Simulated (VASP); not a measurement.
# TiW16Se32Cl4: single point with PBE+D4

System: TiW16Se32Cl4, a slab with vacuum.

```
CELL_PARAMETERS angstrom
13.12800 0.00000 0.00000
-6.56400 11.36918 0.00000
0.00000 0.00000 18.84000
ATOMIC_POSITIONS crystal
W 0.00045 0.00035 0.22107
W 0.00046 0.25035 0.22107
W 0.00050 0.50035 0.22129
W 0.00050 0.75039 0.22129
W 0.25055 0.00044 0.22126
W 0.25032 0.25028 0.22117
W 0.25055 0.50035 0.22126
W 0.25054 0.75039 0.22128
W 0.50057 0.00033 0.22102
W 0.50065 0.25026 0.22113
W 0.50065 0.50063 0.22113
W 0.50057 0.75048 0.22102
W 0.75053 0.00038 0.22105
W 0.75057 0.25032 0.22103
W 0.75046 0.50035 0.22125
W 0.75057 0.75049 0.22103
Se 0.16689 0.08361 0.31043
Se 0.16723 0.08370 0.13185
Se 0.16690 0.33352 0.31043
Se 0.16723 0.33378 0.13185
Se 0.16723 0.58368 0.31062
Se 0.16717 0.58371 0.13201
Se 0.16724 0.83380 0.31062
Se 0.16717 0.83371 0.13201
Se 0.41743 0.08359 0.31037
Se 0.41710 0.08367 0.13181
Se 0.41727 0.33375 0.31004
Se 0.41718 0.33371 0.13192
Se 0.41742 0.58408 0.31037
Se 0.41710 0.58368 0.13181
Se 0.41735 0.83380 0.31046
Se 0.41701 0.83363 0.13179
Se 0.66719 0.08369 0.31037
Se 0.66722 0.08370 0.13170
Se 0.66730 0.33347 0.31037
Se 0.66724 0.33379 0.13181
Se 0.66730 0.58407 0.31038
Se 0.66724 0.58369 0.13181
Se 0.66719 0.83375 0.31037
Se 0.66721 0.83375 0.13170
Se 0.91714 0.08369 0.31040
Se 0.91720 0.08372 0.13174
Se 0.91710 0.33356 0.31048
Se 0.91729 0.33387 0.13182
Se 0.91707 0.58366 0.31062
Se 0.91719 0.58372 0.13201
Se 0.91710 0.83379 0.31048
Se 0.91729 0.83367 0.13182
Ti 0.42102 0.33552 0.51812
Cl 0.60351 0.42659 0.48200
Cl 0.32965 0.15311 0.48183
Cl 0.42096 0.33546 0.63386
Cl 0.33002 0.42692 0.48180
```

```json
{"Program": "VASP 6.6.1", "Task": "single point", "Functional": "PBE", "Dispersion": "D4", "Potentials or basis": "VASP PAW PBE potentials, release 64 (W_sv, Se, Ti_sv, Cl)", "Cutoff": "400 eV", "k mesh": "1 × 1 × 1", "Occupations": "gaussian, width 0.03 eV", "Spin": "no spin polarisation"}
```

The largest force is 0.038 eV/Å and the band gap on the k mesh is 0.85 eV. The dispersion energy per atom is -0.360 eV.

Forces on the atoms (eV/Å):
```
W    0.001  0.001 -0.001
W    0.000  0.000  0.000
W    0.001  0.002 -0.001
W    0.001  0.000  0.000
W    0.000 -0.001 -0.001
W    0.000  0.001  0.000
W   -0.001  0.000 -0.001
W   -0.001  0.000 -0.002
W    0.000  0.000  0.000
W   -0.001  0.001 -0.001
W    0.000 -0.001 -0.001
W   -0.001  0.000  0.000
W   -0.001  0.001 -0.001
W    0.000  0.001 -0.001
W   -0.001  0.000 -0.001
W    0.000  0.001 -0.001
Se   0.004  0.001  0.030
Se   0.001  0.000 -0.024
Se  -0.001 -0.002  0.036
Se  -0.003 -0.005 -0.037
Se   0.008  0.003  0.021
Se  -0.002  0.000 -0.022
Se  -0.003 -0.002  0.033
Se  -0.003 -0.003 -0.035
Se   0.002 -0.005  0.028
Se   0.000  0.000 -0.022
Se  -0.001  0.008  0.030
Se   0.001 -0.001 -0.026
Se   0.000 -0.002  0.028
Se   0.000  0.000 -0.022
Se  -0.004  0.005  0.025
Se   0.002 -0.002 -0.018
Se   0.008  0.005  0.025
Se   0.002  0.002 -0.020
Se  -0.004  0.002  0.028
Se  -0.002 -0.005 -0.038
Se   0.010 -0.002  0.028
Se   0.002  0.001 -0.024
Se  -0.001 -0.003  0.024
Se  -0.003 -0.004 -0.037
Se  -0.001 -0.001  0.026
Se  -0.001  0.001 -0.023
Se  -0.002  0.003  0.024
Se   0.002  0.000 -0.020
Se  -0.001 -0.002  0.023
Se  -0.003 -0.002 -0.024
Se  -0.002  0.006  0.023
Se   0.002 -0.001 -0.023
Ti  -0.002 -0.001  0.018
Cl  -0.009 -0.004 -0.009
Cl   0.000  0.008 -0.005
Cl  -0.001  0.001 -0.004
Cl   0.006 -0.004 -0.004
```

Levels at points of the mesh, in eV from the valence-band top:
| k point | band 225 | band 226 | band 227 | band 228 | band 229 | band 230 | band 231 | band 232 |
| --- | --- | --- | --- | --- | --- | --- | --- | --- |
| (0.00, 0.00, 0.00) | -0.09 | -0.09 | -0.09 | 0.00 | 0.85 | 0.85 | 1.62 | 1.62 |

Wall time 50 min on 1 thread of Intel Xeon 8259CL (shared host), peak memory 1.7 GiB.

Caveat: the k points lie up to 0.55 Å⁻¹ apart; there is no dipole correction, which matters where the two faces differ; spin-orbit coupling is left out, which moves the levels of the heavy elements.
